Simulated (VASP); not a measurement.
# InSe in VASP: single point with PBEsol

Aim: the single point of InSe with PBEsol.

All numbers are computed with VASP 6.6.1; they aren't measurements. Logs are shortened: lines on timing, memory, paths and dates and some standing lists are left out, and cuts for length are marked.

## 1. The cell of the first run

The cell holds a slab with vacuum, 4 atoms: a = 4.039 Å, b = 4.039 Å, c = 25.210 Å, α = 90.00°, β = 90.00°, γ = 120.00°.

## 2. Single point, PBEsol

Input file INCAR:

```
PREC = Accurate
ENCUT = 400
EDIFF = 1E-6
ISMEAR = 0
SIGMA = 0.04
LREAL = False
LASPH = True
NELM = 120
ALGO = Normal
ISIF = 2
LWAVE = False
LCHARG = False
LDIPOL = True
IDIPOL = 3
DIPOL = 0.5 0.5 0.403
GGA = PS
NBANDS = 27
GGA_COMPAT = False
NELMDL = -8
```

Input file KPOINTS:

```
regular mesh
0
Gamma
  12 12 1
```

Input file POSCAR:

```
InSe
1.0
    4.0388239968      0.0000000000      0.0000000000
   -2.0194119984      3.4977241827      0.0000000000
    0.0000000000      0.0000000000     25.2100000000
Se In
2 2
Direct
    0.6666666667      0.3333333333      0.2980088984
    0.6666666667      0.3333333333      0.5085419996
    0.3333333333      0.6666666667      0.3478494405
    0.3333333333      0.6666666667      0.4584613355
```

Potentials or basis: VASP PAW PBE potentials, release 64 (Se, In_d).

Run with:

```console
$ cat potpaw_PBE.64/Se/POTCAR potpaw_PBE.64/In_d/POTCAR > POTCAR
$ mpirun -np 1 vasp_std > vasp.out
```

OUTCAR:

```text
PREC = Accurate
   ENCUT = 400
   EDIFF = 1E-6
   ISMEAR = 0
   LREAL = False
   LASPH = True
   NELM = 120
   ISIF = 2
   GGA = PS
   NELMDL = -8

 ion  position               nearest neighbor table
   1  0.667  0.333  0.298-   3 2.65   3 2.65   3 2.65
   2  0.667  0.333  0.509-   4 2.65   4 2.65   4 2.65
   3  0.333  0.667  0.348-   1 2.65   1 2.65   1 2.65   4 2.79
   4  0.333  0.667  0.458-   2 2.65   2 2.65   2 2.65   3 2.79

  LATTYP: Found a hexagonal cell.
 ALAT       =     4.0388239968
 C/A-ratio  =     6.2419159686

  Lattice vectors:

 A1 = (   4.0388239968,   0.0000000000,   0.0000000000)
 A2 = (  -2.0194119984,   3.4977241827,   0.0000000000)
 A3 = (   0.0000000000,   0.0000000000,  25.2100000000)

Analysis of symmetry for initial positions (statically):
=====================================================================
 Subroutine PRICEL returns:
 Original cell was already a primitive cell.

 Routine SETGRP: Setting up the symmetry group for a
 hexagonal supercell.

 Subroutine GETGRP returns: Found  6 space group operations
 (whereof  6 operations were pure point group operations)
 out of a pool of 24 trial point group operations.

The static configuration has the point symmetry C_3v.

Analysis of symmetry for dynamics (positions and initial velocities):
=====================================================================
 Subroutine PRICEL returns:
 Original cell was already a primitive cell.

 Routine SETGRP: Setting up the symmetry group for a
 hexagonal supercell.

 Subroutine GETGRP returns: Found  6 space group operations
 (whereof  6 operations were pure point group operations)
 out of a pool of 24 trial point group operations.

The dynamic configuration has the point symmetry C_3v.

 Subroutine INISYM returns: Found  6 space group operations
 (whereof  6 operations are pure point group operations),
 and found     1 'primitive' translations

----------------------------------------------------------------------------------------

                                     Primitive cell

  volume of cell :     356.1339

  direct lattice vectors                    reciprocal lattice vectors
     4.038823997  0.000000000  0.000000000     0.247596825  0.142950094  0.000000000
    -2.019411998  3.497724183  0.000000000     0.000000000  0.285900188  0.000000000
     0.000000000  0.000000000 25.210000000     0.000000000  0.000000000  0.039666799

  length of vectors
     4.038823997  4.038823997 25.210000000     0.285900188  0.285900188  0.039666799

  position of ions in fractional coordinates (direct lattice)
     0.666666667  0.333333333  0.298008898
     0.666666667  0.333333333  0.508542000
[... 85 lines left out ...]
   PSTRESS=    0.0 pullay stress
   NELECT =      38.0000    total number of electrons
   NUPDOWN=      -1.0000    fix difference up-down
   EMIN   =  10.00;   EMAX   =-10.00  energy-range for DOS
   EFERMI =   0.00;   METHOD = LEGACY
   ISMEAR =     0;   SIGMA  =   0.04  broadening in eV -4-tet -1-fermi 0-gaus
   EFERMI_NEDOS =   21; number of points for ismear=-14 and -15
   IALGO  =     38    algorithm
   IMIX   =      4    mixing-type and parameters
     AMIX     =   0.40;   BMIX     =  1.00
     AMIX_MAG =   1.60;   BMIX_MAG =  1.00
  volume/ion in A,a.u.               =      89.03       600.83
  Fermi-wavevector in a.u.,A,eV,Ry     =   0.776482  1.467339  8.203290  0.602925
  Thomas-Fermi vector in A             =   1.878969
   LORBIT       =      0    0 simple, 1 ext, 2 COOP (PROOUT), +10 PAW based schemes
   GGA     = PS    functional components
   LHFCALC =     F    Hartree Fock is set to
   AEXX    =    0.0000 exact exchange contribution
   IVDW    =     0    specifies the selected vdW correction
   LEPSILON=     F    determine dielectric tensor
   LRPA    =     F    only Hartree local field effects (RPA)
 non-spin polarized calculation
 Gauss-broadening in eV      SIGMA  =   0.04
  energy-cutoff  :      400.00
  volume of cell :      356.13
 maximum number of plane-waves:      6543
 NGX is ok and might be reduce to    28
   NGX = 13   NGY = 13   NGZ = 83

 dipolmoment           0.000000      0.000000     -0.000001 electrons x Angstroem

 number of electron      37.9999999 magnetization

 dipolmoment           0.000000      0.000000      0.001009 electrons x Angstroem

 Free energy of the ion-electron system (eV)
  ---------------------------------------------------
  ext. energy  EPLUGINS =         0.00000000
  ---------------------------------------------------
  free energy    TOTEN  =       -15.55085285 eV

  energy without entropy =      -15.55085285  energy(sigma->0) =      -15.55085285

 E-fermi :  -2.6817     XC(G=0):  -3.3781

 val. band max:       -2.9106230176   @ k =   0.0833   0.0833   0.0000
 cond. band min:      -1.4727608832   @ k =   0.0000   0.0000   0.0000
 fundamental gap:      1.4378621345
 Fermi energy:        -2.6816641614

 k-point     1 :       0.0000    0.0000    0.0000
  band No.  band energies     occupation
      1     -16.9414      2.00000
      2     -16.7486      2.00000
      3     -16.7486      2.00000
      4     -16.6638      2.00000
      5     -16.6638      2.00000
      6     -16.6510      2.00000
[... 559 lines left out ...]
     26       4.5449      0.00000
     27       5.0463      0.00000

------------------------ aborting loop because EDIFF is reached ----------------------------------------

 vacuum level on the upper side and lower side of the slab       (xc-potential included)        -0.169        -0.182

  FORCE on cell =-STRESS in cart. coord.  units (eV):
  Direction    XX          YY          ZZ          XY          YZ          ZX
  --------------------------------------------------------------------------------------
  -------------------------------------------------------------------------------------
  Total       -0.6143400     -0.6143400     -0.1844070      0.0000000      0.0000000      0.0000000
  in kB       -2.7637964     -2.7637964     -0.8296114      0.0000000      0.0000000      0.0000000
  external PRESSURE =      -2.1190681 kB  Pullay stress =       0.0000000 kB

 VOLUME and BASIS-vectors are now :
 -----------------------------------------------------------------------------
  energy-cutoff  :      400.00
  volume of cell :      356.13
      direct lattice vectors                 reciprocal lattice vectors
     4.038823997  0.000000000  0.000000000     0.247596825  0.142950094  0.000000000
    -2.019411998  3.497724183  0.000000000     0.000000000  0.285900188  0.000000000
     0.000000000  0.000000000 25.210000000     0.000000000  0.000000000  0.039666799

 POSITION                                       TOTAL-FORCE (eV/Angst)
 -----------------------------------------------------------------------------------
      2.01941      1.16591      7.51280        -0.000000     -0.000000     -0.035609
      2.01941      1.16591     12.82034        -0.000000     -0.000000     -0.004010
     -0.00000      2.33182      8.76928        -0.000000      0.000000      0.099804
     -0.00000      2.33182     11.55781         0.000000     -0.000000     -0.060185
 -----------------------------------------------------------------------------------
    total drift:                                0.000000     -0.000000      0.000461

  FREE ENERGIE OF THE ION-ELECTRON SYSTEM (eV)
  ---------------------------------------------------
  free  energy   TOTEN  =       -15.5508528512 eV

  energy  without entropy=      -15.5508528512  energy(sigma->0) =      -15.55085285

 vacuum level on the upper side and lower side of the slab         2.867         2.854
```

OSZICAR:

```text
N       E                     dE             d eps       ncg     rms          rms(c)
DAV:   1     0.282403481898E+03    0.28240E+03   -0.13827E+04  1106   0.943E+02
DAV:   2     0.154278312212E+02   -0.26698E+03   -0.26290E+03  1185   0.269E+02
DAV:   3    -0.149615044754E+02   -0.30389E+02   -0.30155E+02  1345   0.117E+02
DAV:   4    -0.159958456679E+02   -0.10343E+01   -0.10329E+01  1211   0.264E+01
[... 15 lines left out ...]
DAV:  20    -0.155508273344E+02   -0.22143E-04   -0.32415E-07   918   0.452E-03    0.929E-04
DAV:  21    -0.155508455911E+02   -0.18257E-04   -0.43336E-07   903   0.439E-03    0.795E-04
DAV:  22    -0.155508498029E+02   -0.42118E-05   -0.79016E-08   951   0.189E-03    0.493E-04
DAV:  23    -0.155508521799E+02   -0.23770E-05   -0.11174E-07   864   0.258E-03    0.254E-04
DAV:  24    -0.155508528512E+02   -0.67130E-06   -0.20632E-08   847   0.155E-03
   1 F= -.15550853E+02 E0= -.15550853E+02  d E =-.707836E-17
```

stdout:

```text
POSCAR found type information on POSCAR SeIn
 POSCAR found :  2 types and       4 ions
 scaLAPACK will be used
 -----------------------------------------------------------------------------
|                                                                             |
|                                                                             |
|     You enforced a specific xc type in the INCAR file but a different       |
|     I HOPE YOU KNOW WHAT YOU ARE DOING!                                     |
|                                                                             |
 -----------------------------------------------------------------------------

 LDA part: xc-table for (Slater+PW92), standard interpolation
 POSCAR, INCAR and KPOINTS ok, starting setup
 FFT: planning ... GRIDC
 FFT: planning ... GRID_SOFT
 FFT: planning ... GRID
 WAVECAR not read
 entering main loop
```

Run time: 3.1 min. Hardware: 1 thread of Intel Xeon (Emerald Rapids), shared host; peak memory 0.42 GiB.

Results:

* Free energy: -15.5509 eV
* Largest force: 0.100 eV/Å
* Band gap on the k mesh: 1.44 eV (least direct gap 1.52 eV)

Forces on the atoms (eV/Å):
```
Se   0.000  0.000 -0.036
Se   0.000  0.000 -0.004
In   0.000  0.000  0.100
In   0.000  0.000 -0.060
```

Caveat: the PAW data sets were made with another functional, which shifts forces and pressure a little; spin-orbit coupling is left out, which moves the levels of the heavy elements.
